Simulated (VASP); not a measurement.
# Zr3Mn (Pm-3m) in VASP: a series of runs

Aim: see how the results for Zr3Mn move with the level of theory and the settings. Levels: PBE, r2SCAN. Tasks: single point, relaxation of cell and atoms.

Program: VASP 6.6.1. These are calculated values, not measurements. Logs are shortened: lines on timing, memory, paths and dates and some standing lists are left out, and cuts for length are marked.

### 1 The cell of the first run

Symmetry: Pm-3m, No. 221, cubic system. The conventional cell has a = 4.292 Å, b = 4.292 Å, c = 4.292 Å, α = 90.00°, β = 90.00°, γ = 90.00°. Within 4.0 Å of Zr (site symmetry 4/mmm) lie 8 Zr at 3.03 Å and 4 Mn at 3.03 Å. Within 4.0 Å of Mn (site symmetry m-3m) lie 12 Zr at 3.03 Å.

### 2 Single point, PBE

Contents of INCAR:

```
SYSTEM = Zr3Mn
PREC     = Accurate       ! precision mode
ENCUT    = 520            ! plane-wave cutoff, eV
EDIFF    = 1E-6           ! SCF threshold, eV
ISMEAR   = 0              ! smearing method
SIGMA    = 0.1            ! smearing width, eV
LREAL    = .False.        ! projectors in reciprocal space
LASPH    = .True.         ! aspherical terms in the spheres
NELM     = 80             ! most SCF steps
ALGO     = Fast           ! electronic algorithm
ISIF     = 2              ! what is computed and relaxed
LWAVE    = .False.        ! write WAVECAR
LCHARG   = .True.         ! write CHGCAR
GGA      = PE             ! functional
LELF     = .True.         ! ELF
LVHAR    = .True.       
NBANDS   = 32             ! bands
```

Contents of KPOINTS:

```
Automatic mesh
0
Gamma
  10 10 10
  0 0 0
```

Contents of POSCAR:

```
Zr3Mn
1.0
    4.2920504577      0.0000000000      0.0000000000
    0.0000000000      4.2920504577      0.0000000000
    0.0000000000      0.0000000000      4.2920504577
Zr Mn
3 1
Direct
    0.0000000000      0.5000000000      0.5000000000
    0.5000000000      0.0000000000      0.5000000000
    0.5000000000      0.5000000000      0.0000000000
    0.0000000000      0.0000000000      0.0000000000
```

Potentials or basis: VASP PAW PBE potentials, release 64 (Zr_sv, Mn_pv).

Run with:

```
> cat potpaw_PBE.64/Zr_sv/POTCAR potpaw_PBE.64/Mn_pv/POTCAR > POTCAR
> mpirun -np 1 vasp_std > vasp.out
```

OUTCAR:

```text
SYSTEM = Zr3Mn
   PREC = Accurate
   ENCUT = 520
   EDIFF = 1E-6
   ISMEAR = 0
   LREAL = .False.
   LASPH = .True.
   NELM = 80
   ISIF = 2
   GGA = PE

 ion  position               nearest neighbor table
   1  0.000  0.500  0.500-   2 3.03   3 3.03   4 3.03   3 3.03   4 3.03   2 3.03   4 3.03   4 3.03
                             2 3.03   3 3.03   3 3.03   2 3.03
   2  0.500  0.000  0.500-   1 3.03   3 3.03   4 3.03   3 3.03   4 3.03   1 3.03   3 3.03   3 3.03
                             1 3.03   4 3.03   4 3.03   1 3.03
   3  0.500  0.500  0.000-   1 3.03   2 3.03   4 3.03   1 3.03   2 3.03   2 3.03   4 3.03   2 3.03
                             1 3.03   4 3.03   1 3.03   4 3.03
   4  0.000  0.000  0.000-   1 3.03   2 3.03   3 3.03   1 3.03   2 3.03   1 3.03   3 3.03   1 3.03
                             2 3.03   3 3.03   2 3.03   3 3.03

  LATTYP: Found a simple cubic cell.
 ALAT       =     4.2920504577

  Lattice vectors:

 A1 = (   4.2920504577,   0.0000000000,   0.0000000000)
 A2 = (   0.0000000000,   4.2920504577,   0.0000000000)
 A3 = (   0.0000000000,   0.0000000000,   4.2920504577)

Analysis of symmetry for initial positions (statically):
=====================================================================
 Subroutine PRICEL returns:
 Original cell was already a primitive cell.

 Routine SETGRP: Setting up the symmetry group for a
 simple cubic supercell.

 Subroutine GETGRP returns: Found 48 space group operations
 (whereof 48 operations were pure point group operations)
 out of a pool of 48 trial point group operations.

The static configuration has the point symmetry O_h .

Analysis of symmetry for dynamics (positions and initial velocities):
=====================================================================
 Subroutine PRICEL returns:
 Original cell was already a primitive cell.

 Routine SETGRP: Setting up the symmetry group for a
 simple cubic supercell.

 Subroutine GETGRP returns: Found 48 space group operations
 (whereof 48 operations were pure point group operations)
 out of a pool of 48 trial point group operations.

The dynamic configuration has the point symmetry O_h .

 Subroutine INISYM returns: Found 48 space group operations
 (whereof 48 operations are pure point group operations),
 and found     1 'primitive' translations

----------------------------------------------------------------------------------------

                                     Primitive cell

  volume of cell :      79.0669

  direct lattice vectors                    reciprocal lattice vectors
     4.292050458  0.000000000  0.000000000     0.232988873  0.000000000  0.000000000
     0.000000000  4.292050458  0.000000000     0.000000000  0.232988873  0.000000000
     0.000000000  0.000000000  4.292050458     0.000000000  0.000000000  0.232988873

  length of vectors
     4.292050458  4.292050458  4.292050458     0.232988873  0.232988873  0.232988873

  position of ions in fractional coordinates (direct lattice)
     0.000000000  0.500000000  0.500000000
     0.500000000  0.000000000  0.500000000
     0.500000000  0.500000000  0.000000000
     0.000000000  0.000000000  0.000000000

  ion indices of the primitive-cell ions
   primitive index   ion index
                 1           1
                 2           2
                 3           3
                 4           4

----------------------------------------------------------------------------------------

 KPOINTS: Automatic mesh

Automatic generation of k-mesh.
 Grid dimensions read from file:
 generate k-points for:   10   10   10

 Generating k-lattice:

  Cartesian coordinates                     Fractional coordinates (reciprocal lattice)
     0.023298887  0.000000000  0.000000000     0.100000000  0.000000000  0.000000000
     0.000000000  0.023298887  0.000000000     0.000000000  0.100000000  0.000000000
     0.000000000  0.000000000  0.023298887     0.000000000  0.000000000  0.100000000

  Length of vectors
     0.023298887  0.023298887  0.023298887

  Shift w.r.t. Gamma in fractional coordinates (k-lattice)
     0.000000000  0.000000000  0.000000000

 Subroutine IBZKPT returns following result:
 ===========================================

 Found     56 irreducible k-points:

 Following reciprocal coordinates:
            Coordinates               Weight
  0.000000  0.000000  0.000000      1.000000
  0.100000  0.000000  0.000000      6.000000
  0.200000  0.000000  0.000000      6.000000
  0.300000  0.000000  0.000000      6.000000
  0.400000  0.000000  0.000000      6.000000
  0.500000  0.000000  0.000000      3.000000
[... 16 lines left out ...]
  0.200000  0.100000  0.100000     24.000000
  0.300000  0.100000  0.100000     24.000000
 [... further k-points ...]
   k-points           NKPTS =     56   k-points in BZ     NKDIM =     56   number of bands    NBANDS=     32
   number of dos      NEDOS =    301   number of ions     NIONS =      4
   total plane-waves  NPLWV =  32768
   dimension x,y,z NGX =    32 NGY =   32 NGZ =   32
   dimension x,y,z NGXF=    64 NGYF=   64 NGZF=   64
   ions per type =               3   1
   NGX,Y,Z   is equivalent  to a cutoff of  12.39, 12.39, 12.39 a.u.
   NGXF,Y,Z  is equivalent  to a cutoff of  24.79, 24.79, 24.79 a.u.
 SYSTEM =  Zr3Mn
   PREC   = accura    normal or accurate (medium, high low for compatibility)
   ISTART =      0    job   : 0-new  1-cont  2-samecut
   ICHARG =      2    charge: 1-file 2-atom 10-const
   ISPIN  =      1    spin polarized calculation?
   LNONCOLLINEAR =      F non collinear calculations
   LSORBIT =      F    spin-orbit coupling
   LASPH  =      T    aspherical Exc in radial PAW
   ENCUT  =  520.0 eV  38.22 Ry    6.18 a.u.   7.98  7.98  7.98*2*pi/ulx,y,z
   NELM   =     80;   NELMIN=  2; NELMDL= -5     # of ELM steps
   EDIFF  = 0.1E-05   stopping-criterion for ELM
   LREAL  =      F    real-space projection
   EDIFFG = 0.1E-04   stopping-criterion for IOM
   NSW    =      0    number of steps for IOM
   IBRION =     -1    ionic relax: 0-MD 1-quasi-New 2-CG
   NFREE  =      0    steps in history (QN), initial steepest desc. (CG)
   ISIF   =      2    stress and relaxation
   ISYM   =      2    0-nonsym 1-usesym 2-fastsym
   POTIM  = 0.5000    time-step for ionic-motion
   TEBEG  =    0.0;   TEEND  =   0.0 temperature during run
   PSTRESS=    0.0 pullay stress
   NELECT =      49.0000    total number of electrons
   NUPDOWN=      -1.0000    fix difference up-down
   EMIN   =  10.00;   EMAX   =-10.00  energy-range for DOS
   EFERMI =   0.00;   METHOD = LEGACY
   ISMEAR =     0;   SIGMA  =   0.10  broadening in eV -4-tet -1-fermi 0-gaus
   EFERMI_NEDOS =   21; number of points for ismear=-14 and -15
   IALGO  =     68    algorithm
   IMIX   =      4    mixing-type and parameters
     AMIX     =   0.40;   BMIX     =  1.00
     AMIX_MAG =   1.60;   BMIX_MAG =  1.00
  volume/ion in A,a.u.               =      19.77       133.39
  Fermi-wavevector in a.u.,A,eV,Ry     =   1.395753  2.637592 26.505886  1.948128
  Thomas-Fermi vector in A             =   2.519174
   LORBIT       =      0    0 simple, 1 ext, 2 COOP (PROOUT), +10 PAW based schemes
   GGA     = PE    functional components
   LHFCALC =     F    Hartree Fock is set to
   AEXX    =    0.0000 exact exchange contribution
   IVDW    =     0    specifies the selected vdW correction
   LEPSILON=     F    determine dielectric tensor
   LRPA    =     F    only Hartree local field effects (RPA)
 non-spin polarized calculation
 RMM-DIIS sequential band-by-band and
 Gauss-broadening in eV      SIGMA  =   0.10
  energy-cutoff  :      520.00
  volume of cell :       79.07
 maximum number of plane-waves:      2176
 NGX is ok and might be reduce to    32
   NGX = 15   NGY = 15   NGZ = 15

 number of electron      49.0000035 magnetization

 Free energy of the ion-electron system (eV)
  ---------------------------------------------------
  ext. energy  EPLUGINS =         0.00000000
  ---------------------------------------------------
  free energy    TOTEN  =       -33.35002393 eV

  energy without entropy =      -33.30931874  energy(sigma->0) =      -33.32967134

 E-fermi :   9.1633     XC(G=0): -11.5943

 val. band max:        9.1630284953   @ k =   0.5000   0.4000   0.1000
 cond. band min:       9.1699673252   @ k =   0.4000   0.2000   0.2000
 fundamental gap:      0.0069388299
 Fermi energy:         9.1633288535

 k-point     1 :       0.0000    0.0000    0.0000
  band No.  band energies     occupation
      1     -39.4053      2.00000
      2     -39.1397      2.00000
      3     -39.1397      2.00000
      4     -38.3248      2.00000
      5     -38.3248      2.00000
      6     -38.3248      2.00000
[... 24 lines left out ...]
     31      12.9618      0.00000
     32      12.9618      0.00000

 k-point     2 :       0.1000    0.0000    0.0000
  band No.  band energies     occupation
      1     -39.3998      2.00000
      2     -39.1457      2.00000
      3     -39.1396      2.00000
      4     -38.3248      2.00000
      5     -38.3248      2.00000
      6     -38.3244      2.00000
[... 24 lines left out ...]
     31      12.9069      0.00000
     32      13.3995      0.00000

 k-point     3 :       0.2000    0.0000    0.0000
  band No.  band energies     occupation
      1     -39.3841      2.00000
      2     -39.1627      2.00000
      3     -39.1394      2.00000
      4     -38.3247      2.00000
      5     -38.3247      2.00000
      6     -38.3233      2.00000
[... 24 lines left out ...]
     31      12.7763      0.00000
     32      13.1754      0.00000

 k-point     4 :       0.3000    0.0000    0.0000
  band No.  band energies     occupation
      1     -39.3606      2.00000
      2     -39.1877      2.00000
      3     -39.1391      2.00000
      4     -38.3247      2.00000
      5     -38.3247      2.00000
      6     -38.3221      2.00000
[... 654 lines left out ...]
     31      13.1708      0.00000
     32      13.1708      0.00000

 k-point    23 :       0.2000    0.1000    0.1000
  band No.  band energies     occupation
      1     -39.3740      2.00000
      2     -39.1646      2.00000
      3     -39.1480      2.00000
      4     -38.3246      2.00000
      5     -38.3244      2.00000
      6     -38.3233      2.00000
[... 24 lines left out ...]
     31      12.8787      0.00000
     32      13.1456      0.00000

 k-point    24 :       0.3000    0.1000    0.1000
  band No.  band energies     occupation
      1     -39.3512      2.00000
      2     -39.1887      2.00000
      3     -39.1476      2.00000
      4     -38.3247      2.00000
      5     -38.3243      2.00000
      6     -38.3222      2.00000
[... 24 lines left out ...]
     31      12.1874      0.00000
     32      12.7326      0.00000

 [... further k-points ...]

------------------------ aborting loop because EDIFF is reached ----------------------------------------

  FORCE on cell =-STRESS in cart. coord.  units (eV):
  Direction    XX          YY          ZZ          XY          YZ          ZX
  --------------------------------------------------------------------------------------
  -------------------------------------------------------------------------------------
  Total        0.0184836      0.0184836      0.0184836     -0.0000000     -0.0000000      0.0000000
  in kB        0.3745441      0.3745441      0.3745441     -0.0000000     -0.0000000      0.0000000
  external PRESSURE =       0.3745441 kB  Pullay stress =       0.0000000 kB

 VOLUME and BASIS-vectors are now :
 -----------------------------------------------------------------------------
  energy-cutoff  :      520.00
  volume of cell :       79.07
      direct lattice vectors                 reciprocal lattice vectors
     4.292050458  0.000000000  0.000000000     0.232988873  0.000000000  0.000000000
     0.000000000  4.292050458  0.000000000     0.000000000  0.232988873  0.000000000
     0.000000000  0.000000000  4.292050458     0.000000000  0.000000000  0.232988873

 POSITION                                       TOTAL-FORCE (eV/Angst)
 -----------------------------------------------------------------------------------
      0.00000      2.14603      2.14603         0.000000      0.000000      0.000000
      2.14603      0.00000      2.14603         0.000000      0.000000      0.000000
      2.14603      2.14603      0.00000         0.000000      0.000000      0.000000
      0.00000      0.00000      0.00000         0.000000      0.000000      0.000000
 -----------------------------------------------------------------------------------
    total drift:                                0.000000     -0.000000     -0.000000

  FREE ENERGIE OF THE ION-ELECTRON SYSTEM (eV)
  ---------------------------------------------------
  free  energy   TOTEN  =       -33.3500239331 eV

  energy  without entropy=      -33.3093187404  energy(sigma->0) =      -33.32967134
```

It took 2.7 min on 1 thread of Intel Xeon 6975P-C (Granite Rapids), shared host; peak memory 0.26 GiB.

Results:

```yaml
Free_energy: -33.3500 eV
Pressure: 0.0 GPa
Band_gap_on_the_k_mesh: zero (an odd number of electrons rules out a gap without spin polarisation)
```

Levels at points of the mesh, in eV from the Fermi level:
```tsv
k point	band 21	band 22	band 23	band 24	band 25	band 26	band 27	band 28
(0.00, 0.00, 0.00)	-2.34	-2.34	0.23	0.23	0.23	1.43	1.43	3.21
(0.50, 0.00, 0.00)	-1.16	-0.70	-0.70	-0.67	-0.67	-0.11	1.48	1.48
(0.50, 0.50, 0.00)	-0.75	-0.75	-0.72	-0.60	-0.31	-0.29	-0.29	-0.03
(0.50, 0.50, 0.50)	-0.32	0.02	0.02	0.02	0.92	0.92	0.92	1.08
```

Caveat: the run has no spin polarisation. Spin polarisation is off, so any magnetic state and its effect on volume and gap are missing.

### 3 Single point, r2SCAN

This run uses another cell than the first one, of 20.91 Å³/atom.

Contents of POSCAR:

```
Zr3Mn
1.0
    4.3732200000      0.0000000000      0.0000000000
    0.0000000000      4.3732200000      0.0000000000
    0.0000000000      0.0000000000      4.3732200000
Zr Mn
3 1
Direct
    0.0000000000      0.5000000000      0.5000000000
    0.5000000000      0.0000000000      0.5000000000
    0.5000000000      0.5000000000      0.0000000000
    0.0000000000      0.0000000000      0.0000000000
```

Contents of INCAR.step1:

```
SYSTEM = Zr3Mn
ALGO = Normal ; EDIFF = 1E-4
ENCUT = 520 ; GGA = PE
ISMEAR = 0 ; LASPH = .TRUE.
LCHARG = .FALSE. ; LREAL = .FALSE.
LWAVE = .TRUE. ; NBANDS = 32
NELM = 100 ; PREC = Accurate
SIGMA = 0.1
```

Contents of INCAR.step2:

```
SYSTEM = Zr3Mn
ALGO = Normal ; EDIFF = 1E-7
ENCUT = 520 ; ISIF = 2
ISMEAR = 0 ; ISTART = 1
LASPH = .TRUE. ; LCHARG = .FALSE.
LMIXTAU = .TRUE. ; LREAL = .FALSE.
LWAVE = .FALSE. ; METAGGA = R2SCAN
NBANDS = 32 ; NELM = 100
PREC = Accurate ; SIGMA = 0.1
```

Contents of KPOINTS:

```
k-points
0
G
  10 10 10
  0 0 0
```

Potentials or basis: VASP PAW PBE potentials, release 64 (Zr_sv, Mn_pv).

Run with:

```
> cat potpaw_PBE.64/Zr_sv/POTCAR potpaw_PBE.64/Mn_pv/POTCAR > POTCAR
> cp INCAR.step1 INCAR
> mpirun -np 1 vasp_std > vasp.out
> cp INCAR.step2 INCAR
> mpirun -np 1 vasp_std > vasp.out
```

Run time: 5.2 min. Hardware: 1 thread of Intel Xeon 6975P-C (Granite Rapids), shared host; peak memory 0.3 GiB.

The run converged. Its results:

* Free energy: -81.0742 eV
* Pressure: -6.3 GPa
* Band gap on the k mesh: zero (an odd number of electrons rules out a gap without spin polarisation)

Levels at points of the mesh, in eV from the Fermi level:
```
           k point  band 21  band 22  band 23  band 24  band 25  band 26  band 27  band 28
(0.00, 0.00, 0.00)    -2.24    -2.24     0.30     0.30     0.30     1.52     1.52     2.97
(0.50, 0.00, 0.00)    -1.02    -0.72    -0.72    -0.69    -0.69    -0.04     1.47     1.47
(0.50, 0.50, 0.00)    -0.75    -0.75    -0.64    -0.59    -0.32    -0.13    -0.13     0.05
(0.50, 0.50, 0.50)    -0.22     0.08     0.08     0.08     0.81     0.81     0.81     1.15
```

Caveat: the cell stands under tension; the PAW data sets were made with another functional, which shifts forces and pressure a little; the run has no spin polarisation. Spin polarisation is off, so any magnetic state and its effect on volume and gap are missing.

### 4 Relaxation of cell and atoms, PBE

This run uses another cell than the first one, of 20.91 Å³/atom.

Contents of INCAR:

```
PREC     = Accurate       # precision mode
ENCUT    = 600            # plane-wave cutoff, eV
EDIFF    = 1E-6           # SCF threshold, eV
ISMEAR   = 0              # smearing method
SIGMA    = 0.1            # smearing width, eV
LREAL    = False          # projectors in reciprocal space
LASPH    = True           # aspherical terms in the spheres
NELM     = 100            # most SCF steps
ALGO     = Fast           # electronic algorithm
ISIF     = 3              # what is computed and relaxed
LWAVE    = False          # write WAVECAR
LCHARG   = False          # write CHGCAR
GGA      = PE             # functional
IBRION   = 2              # ionic algorithm
NSW      = 80             # ionic steps
EDIFFG   = -0.01          # ionic threshold
```

Contents of KPOINTS:

```
Automatic mesh
0
Gamma
  10 10 10
```

POSCAR is that of step 3.

Run with:

```
> cat potpaw_PBE.64/Zr_sv/POTCAR potpaw_PBE.64/Mn_pv/POTCAR > POTCAR
> mpirun -np 1 vasp_std > vasp.out
```

Run time: 16 min. Hardware: 1 thread of Intel Xeon 6975P-C (Granite Rapids), shared host; peak memory 0.32 GiB.

The run converged. Its results:

| Quantity | Value |
| --- | --- |
| Free energy | -33.3517 eV |
| Relaxed volume | 19.79 Å³/atom |
| Relaxed cell | a = 4.294 Å, b = 4.294 Å, c = 4.294 Å, α = 90.00°, β = 90.00°, γ = 90.00° |
| Space group after relaxing (to 0.1 Å) | Pm-3m (No. 221) |
| Energy gained by relaxing | 20.7 meV/atom |
| Ionic steps | 4 |
| Pressure after relaxing | 0.0 GPa |
| Band gap on the k mesh | zero (an odd number of electrons rules out a gap without spin polarisation) |

Step by step:
```csv
step,energy change (eV),largest force (eV/Å),pressure (GPa),volume (Å³)
1,0.0000,0.0000,-5.23,83.64
2,0.1156,0.0000,5.03,75.65
3,-0.0704,0.0000,-0.20,79.30
4,-0.0828,0.0000,-0.04,79.15
```

Final structure:
```
CELL_PARAMETERS angstrom
4.29353 0.00000 0.00000
0.00000 4.29353 0.00000
0.00000 0.00000 4.29353
ATOMIC_POSITIONS crystal
Zr 0.00000 0.50000 0.50000
Zr 0.50000 0.00000 0.50000
Zr 0.50000 0.50000 0.00000
Mn 0.00000 0.00000 0.00000
```

Levels at points of the mesh, in eV from the Fermi level:
```csv
k point,band 20,band 21,band 22,band 23,band 24,band 25,band 26,band 27,band 28,band 29
"(0.00, 0.00, 0.00)",-2.34,-2.34,-2.34,0.23,0.23,0.23,1.43,1.45,3.21,3.24
"(0.50, 0.00, 0.00)",-1.18,-1.16,-0.70,-0.70,-0.67,-0.67,-0.11,1.47,1.47,1.57
"(0.50, 0.50, 0.00)",-0.97,-0.74,-0.74,-0.72,-0.60,-0.31,-0.28,-0.28,-0.03,1.75
"(0.50, 0.50, 0.50)",-0.32,-0.32,0.02,0.02,0.02,0.92,0.92,1.08,1.08,1.08
```

Caveat: the run has no spin polarisation. Spin polarisation is off, so any magnetic state and its effect on volume and gap are missing.

### 5 Summary

| task | level | cell | cutoff (eV) | gap on the mesh (eV) | pressure (GPa) |
| --- | --- | --- | --- | --- | --- |
| single point | PBE | a = 4.292 Å, 4 atoms | 520 | none | 0.0 |
| single point | r2SCAN | a = 4.373 Å, 4 atoms | 520 | none | -6.3 |
| relaxation of cell and atoms | PBE | relaxed from a = 4.373 Å, 4 atoms | 600 | none | 0.0 |

Alike in all rows: potentials or basis VASP PAW PBE potentials, release 64 (Zr_sv, Mn_pv); no spin polarisation; k mesh 10 × 10 × 10; smearing gaussian 0.1 eV.

Caveats: the run has no spin polarisation; the cell stands under tension (at least some runs); the PAW data sets were made with another functional, which shifts forces and pressure a little (at least some runs).

Total energies depend on the potentials used, so only differences within one code and one set of settings carry meaning.
